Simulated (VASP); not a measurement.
# LiCl (R-3m) in VASP: single point with HSE06

Aim: the single point of LiCl with HSE06.

Program: VASP 6.6.1. These are calculated values, not measurements. Logs are shortened: lines on timing, memory, paths and dates and some standing lists are left out, and cuts for length are marked.

### Step 1. The cell of the first run

The structure is trigonal, space group R-3m (No. 166). The conventional cell has a = 3.558 Å, b = 3.558 Å, c = 8.923 Å, α = 90.00°, β = 90.00°, γ = 120.00°. Within 3.3 Å of Li (site symmetry -3m) lie 6 Cl at 2.54 Å. Within 3.3 Å of Cl (site symmetry -3m) lie 6 Li at 2.54 Å.

### Step 2. Single point, HSE06 (epitaxial 111 strain -1.6%)

Contents of POSCAR:

```
LiCl
1.0
    0.0398741771      2.5560369926      2.5560369926
    2.5560369926      0.0398741771      2.5560369926
    2.5560369926      2.5560369926      0.0398741771
Li Cl
1 1
Direct
    0.0000000000      0.0000000000      0.0000000000
    0.5000000000      0.5000000000      0.5000000000
```

Contents of INCAR.step1:

```
PREC = Accurate
ENCUT = 520
EDIFF = 1E-5
ISMEAR = 0
SIGMA = 0.01
LREAL = F
LASPH = T
NELM = 100
ALGO = Normal
ISIF = 2
LWAVE = T
GGA = PE
NBANDS = 12
```

Contents of INCAR.step2:

```
PREC = Accurate
ENCUT = 520
EDIFF = 1E-7
ISMEAR = 0
SIGMA = 0.01
LREAL = F
LASPH = T
NELM = 100
ALGO = Normal
ISIF = 2
LWAVE = F
LCHARG = T
GGA = PE
LHFCALC = T
HFSCREEN = 0.2079
PRECFOCK = Normal
LELF = T
LVHAR = T
ISTART = 1
NBANDS = 12
```

Contents of KPOINTS:

```
regular mesh
0
Gamma
  6 6 6
```

Potentials or basis: VASP PAW PBE potentials, release 64 (Li_sv, Cl).

Command:

```console
cat potpaw_PBE.64/Li_sv/POTCAR potpaw_PBE.64/Cl/POTCAR > POTCAR
cp INCAR.step1 INCAR
mpirun -np 1 vasp_std > vasp.out
cp INCAR.step2 INCAR
mpirun -np 1 vasp_std > vasp.out
```

OUTCAR:

```text
PREC = Accurate
   ENCUT = 520
   EDIFF = 1E-7
   ISMEAR = 0
   LREAL = F
   LASPH = T
   NELM = 100
   ISIF = 2
   GGA = PE
   LHFCALC = T
   HFSCREEN = 0.2079
   PRECFOCK = Normal
   ISTART = 1

 ion  position               nearest neighbor table
   1  0.000  0.000  0.000-   2 2.54   2 2.54   2 2.54   2 2.54   2 2.54   2 2.54
   2  0.500  0.500  0.500-   1 2.54   1 2.54   1 2.54   1 2.54   1 2.54   1 2.54

  LATTYP: Found a trigonal (rhomboedric) cell.
 ALAT       =     3.6150020975
 COS(alpha) =     0.5155372694

  Lattice vectors:

 A1 = (   0.0398741771,   2.5560369926,   2.5560369926)
 A2 = (   2.5560369926,   0.0398741771,   2.5560369926)
 A3 = (   2.5560369926,   2.5560369926,   0.0398741771)

Analysis of symmetry for initial positions (statically):
=====================================================================
 Subroutine PRICEL returns:
 Original cell was already a primitive cell.

 Routine SETGRP: Setting up the symmetry group for a
 trigonal (rhombohedral) supercell.

 Subroutine GETGRP returns: Found 12 space group operations
 (whereof 12 operations were pure point group operations)
 out of a pool of 12 trial point group operations.

The static configuration has the point symmetry D_3d.

Analysis of symmetry for dynamics (positions and initial velocities):
=====================================================================
 Subroutine PRICEL returns:
 Original cell was already a primitive cell.

 Routine SETGRP: Setting up the symmetry group for a
 trigonal (rhombohedral) supercell.

 Subroutine GETGRP returns: Found 12 space group operations
 (whereof 12 operations were pure point group operations)
 out of a pool of 12 trial point group operations.

The dynamic configuration has the point symmetry D_3d.

 Subroutine INISYM returns: Found 12 space group operations
 (whereof 12 operations are pure point group operations),
 and found     1 'primitive' translations

----------------------------------------------------------------------------------------

                                     Primitive cell

  volume of cell :      32.6174

  direct lattice vectors                    reciprocal lattice vectors
     0.039874177  2.556036993  2.556036993    -0.200253264  0.197177298  0.197177298
     2.556036993  0.039874177  2.556036993     0.197177298 -0.200253264  0.197177298
     2.556036993  2.556036993  0.039874177     0.197177298  0.197177298 -0.200253264

  length of vectors
     3.615002098  3.615002098  3.615002098     0.343306194  0.343306194  0.343306194

  position of ions in fractional coordinates (direct lattice)
     0.000000000  0.000000000  0.000000000
     0.500000000  0.500000000  0.500000000

  ion indices of the primitive-cell ions
   primitive index   ion index
                 1           1
                 2           2

----------------------------------------------------------------------------------------

 KPOINTS: regular mesh

Automatic generation of k-mesh.
 Grid dimensions read from file:
 generate k-points for:    6    6    6

 Generating k-lattice:

  Cartesian coordinates                     Fractional coordinates (reciprocal lattice)
    -0.033375544  0.032862883  0.032862883     0.166666667  0.000000000  0.000000000
     0.032862883 -0.033375544  0.032862883     0.000000000  0.166666667  0.000000000
     0.032862883  0.032862883 -0.033375544     0.000000000  0.000000000  0.166666667

  Length of vectors
     0.057217699  0.057217699  0.057217699

  Shift w.r.t. Gamma in fractional coordinates (k-lattice)
     0.000000000  0.000000000  0.000000000

 Subroutine IBZKPT returns following result:
 ===========================================

 Found     32 irreducible k-points:

 Following reciprocal coordinates:
            Coordinates               Weight
  0.000000  0.000000  0.000000      1.000000
  0.166667  0.000000  0.000000      6.000000
  0.333333  0.000000  0.000000      6.000000
  0.500000 -0.000000 -0.000000      3.000000
  0.166667  0.166667  0.000000      6.000000
  0.333333  0.166667 -0.000000     12.000000
[... 16 lines left out ...]
  0.500000  0.500000  0.166667      6.000000
 -0.333333  0.500000  0.166667     12.000000
 [... further k-points ...]
   k-points           NKPTS =     32   k-points in BZ     NKDIM =    216   number of bands    NBANDS=     12
   number of dos      NEDOS =    301   number of ions     NIONS =      2
   total plane-waves  NPLWV =  21952
   dimension x,y,z NGX =    28 NGY =   28 NGZ =   28
   dimension x,y,z NGXF=    56 NGYF=   56 NGZF=   56
   ions per type =               1   1
   NGX,Y,Z   is equivalent  to a cutoff of  12.88, 12.88, 12.88 a.u.
   NGXF,Y,Z  is equivalent  to a cutoff of  25.75, 25.75, 25.75 a.u.
 SYSTEM =  unknown system
   PREC   = accura    normal or accurate (medium, high low for compatibility)
   ISTART =      1    job   : 0-new  1-cont  2-samecut
   ICHARG =      0    charge: 1-file 2-atom 10-const
   ISPIN  =      1    spin polarized calculation?
   LNONCOLLINEAR =      F non collinear calculations
   LSORBIT =      F    spin-orbit coupling
   LASPH  =      T    aspherical Exc in radial PAW
   ENCUT  =  520.0 eV  38.22 Ry    6.18 a.u.   6.72  6.72  6.72*2*pi/ulx,y,z
   NELM   =    100;   NELMIN=  2; NELMDL=  0     # of ELM steps
   EDIFF  = 0.1E-06   stopping-criterion for ELM
   LREAL  =      F    real-space projection
   EDIFFG = 0.1E-05   stopping-criterion for IOM
   NSW    =      0    number of steps for IOM
   IBRION =     -1    ionic relax: 0-MD 1-quasi-New 2-CG
   NFREE  =      0    steps in history (QN), initial steepest desc. (CG)
   ISIF   =      2    stress and relaxation
   ISYM   =      3    0-nonsym 1-usesym 2-fastsym
   POTIM  = 0.5000    time-step for ionic-motion
   TEBEG  =    0.0;   TEEND  =   0.0 temperature during run
   PSTRESS=    0.0 pullay stress
   NELECT =      10.0000    total number of electrons
   NUPDOWN=      -1.0000    fix difference up-down
   EMIN   =  10.00;   EMAX   =-10.00  energy-range for DOS
   EFERMI =   0.00;   METHOD = LEGACY
   ISMEAR =     0;   SIGMA  =   0.01  broadening in eV -4-tet -1-fermi 0-gaus
   EFERMI_NEDOS =   21; number of points for ismear=-14 and -15
   IALGO  =     38    algorithm
   IMIX   =      1    mixing-type and parameters
     AMIX     =   0.40;   BMIX     =  1.00
     AMIX_MAG =   1.60;   BMIX_MAG =  1.00
  volume/ion in A,a.u.               =      16.31       110.06
  Fermi-wavevector in a.u.,A,eV,Ry     =   1.103888  2.086047 16.579646  1.218570
  Thomas-Fermi vector in A             =   2.240353
   LORBIT       =      0    0 simple, 1 ext, 2 COOP (PROOUT), +10 PAW based schemes
   GGA     = PE    functional components
   LHFCALC =     T    Hartree Fock is set to
   PRECFOCK=normal    Normal, Fast or Accurate (Low or Medium for compatibility)
   ENCUT4O =  -1.0   cutoff for four orbital integrals eV
   NKREDX  =     1    reduce k-point grid by
   NKREDY  =     1    reduce k-point grid by
   NKREDZ  =     1    reduce k-point grid by
   AEXX    =    0.2500 exact exchange contribution
   HFSCREEN=    0.2079 screening length (either q_TF or 0.3 A-1)
   HFSCREENC=   0.2079 screening length for correlation (either q_TF or 0.3 A-1)
   ENCUTFOCK=  -1.0 apply spherical cutoff to Coloumb kernel
   IVDW    =     0    specifies the selected vdW correction
   LEPSILON=     F    determine dielectric tensor
   LRPA    =     F    only Hartree local field effects (RPA)
 non-spin polarized calculation
 Gauss-broadening in eV      SIGMA  =   0.01
  energy-cutoff  :      520.00
  volume of cell :       32.62
 maximum number of plane-waves:       896
  NGX = 24; NGY = 24; NGZ = 24

 number of electron       9.9999997 magnetization

 Free energy of the ion-electron system (eV)
  ---------------------------------------------------
  ext. energy  EPLUGINS =         0.00000000
  ---------------------------------------------------
  free energy    TOTEN  =        -8.45497631 eV

  energy without entropy =       -8.45497631  energy(sigma->0) =       -8.45497631

 E-fermi :   0.0298     XC(G=0):  -7.3777

 val. band max:       -0.0668357436   @ k =   0.0000   0.0000   0.0000
 cond. band min:       7.8170762087   @ k =   0.0000   0.0000   0.0000
 fundamental gap:      7.8839119523
 Fermi energy:         0.0297585733

 k-point     1 :       0.0000    0.0000    0.0000
  band No.  band energies     occupation
      1     -46.3410      2.00000
      2     -14.9157      2.00000
      3      -0.2243      2.00000
      4      -0.0668      2.00000
      5      -0.0668      2.00000
      6       7.8171      0.00000
      7      13.1105      0.00000
      8      13.5153      0.00000
      9      13.5153      0.00000
     10      16.2471      0.00000
     11      16.3278      0.00000
     12      16.3279      0.00000

 k-point     2 :       0.1667    0.0000    0.0000
  band No.  band energies     occupation
      1     -46.3402      2.00000
      2     -14.7587      2.00000
      3      -1.0513      2.00000
      4      -0.2811      2.00000
      5      -0.1587      2.00000
      6       8.5063      0.00000
      7      12.4172      0.00000
      8      12.8701      0.00000
      9      13.0837      0.00000
     10      14.6020      0.00000
     11      14.8713      0.00000
     12      16.9250      0.00000

 k-point     3 :       0.3333    0.0000    0.0000
  band No.  band energies     occupation
      1     -46.3383      2.00000
      2     -14.4147      2.00000
      3      -2.6204      2.00000
      4      -0.4191      2.00000
      5      -0.3287      2.00000
      6       8.3683      0.00000
      7      11.3271      0.00000
      8      11.5246      0.00000
      9      13.5334      0.00000
     10      16.5858      0.00000
     11      16.9796      0.00000
     12      17.7453      0.00000
[... 286 lines left out ...]
 k-point    23 :       0.5000    0.5000    0.1667
  band No.  band energies     occupation
      1     -46.3363      2.00000
      2     -14.0390      2.00000
      3      -3.0411      2.00000
      4      -1.7076      2.00000
      5      -1.0850      2.00000
      6       9.5712      0.00000
      7      10.4639      0.00000
      8      13.0781      0.00000
      9      14.2136      0.00000
     10      15.8719      0.00000
     11      19.7582      0.00000
     12      20.6267      0.00000

 k-point    24 :      -0.3333    0.5000    0.1667
  band No.  band energies     occupation
      1     -46.3360      2.00000
      2     -13.9560      2.00000
      3      -2.9869      2.00000
      4      -1.9984      2.00000
      5      -1.3343      2.00000
      6      10.1621      0.00000
      7      10.7525      0.00000
      8      12.9002      0.00000
      9      13.2015      0.00000
     10      16.8180      0.00000
     11      19.1412      0.00000
     12      20.5979      0.00000

 [... further k-points ...]
[... 5 lines left out ...]
  --------------------------------------------------------------------------------------
  -------------------------------------------------------------------------------------
  Total        0.1673719      0.1673719      0.1673719     -0.0907050     -0.0907050     -0.0907050
  in kB        8.2213697      8.2213697      8.2213697     -4.4554643     -4.4554643     -4.4554643
  external PRESSURE =       8.2213697 kB  Pullay stress =       0.0000000 kB

 VOLUME and BASIS-vectors are now :
 -----------------------------------------------------------------------------
  energy-cutoff  :      520.00
  volume of cell :       32.62
      direct lattice vectors                 reciprocal lattice vectors
     0.039874177  2.556036993  2.556036993    -0.200253264  0.197177298  0.197177298
     2.556036993  0.039874177  2.556036993     0.197177298 -0.200253264  0.197177298
     2.556036993  2.556036993  0.039874177     0.197177298  0.197177298 -0.200253264

 POSITION                                       TOTAL-FORCE (eV/Angst)
 -----------------------------------------------------------------------------------
      0.00000      0.00000      0.00000         0.000000      0.000000     -0.000000
      2.57597      2.57597      2.57597         0.000000     -0.000000      0.000000
 -----------------------------------------------------------------------------------
    total drift:                                0.000000      0.000000      0.000000

  FREE ENERGIE OF THE ION-ELECTRON SYSTEM (eV)
  ---------------------------------------------------
  free  energy   TOTEN  =        -8.4549763065 eV

  energy  without entropy=       -8.4549763065  energy(sigma->0) =       -8.45497631
```

Run time: 19 min. Hardware: 1 thread of Intel Xeon Platinum 8488C (Sapphire Rapids), shared host; peak memory 0.27 GiB.

Results:

| Quantity | Value |
| --- | --- |
| Free energy | -8.4550 eV |
| Band gap on the k mesh | 7.88 eV |

Caveat: the cell differs from its parent crystal (epitaxial 111 strain -1.6%); the cutoff is under 1.25 times the usual one of these potentials, so pressure, stress and relaxed cells hold a basis-set (Pulay) error; the PAW data sets were made with another functional, which shifts forces and pressure a little.
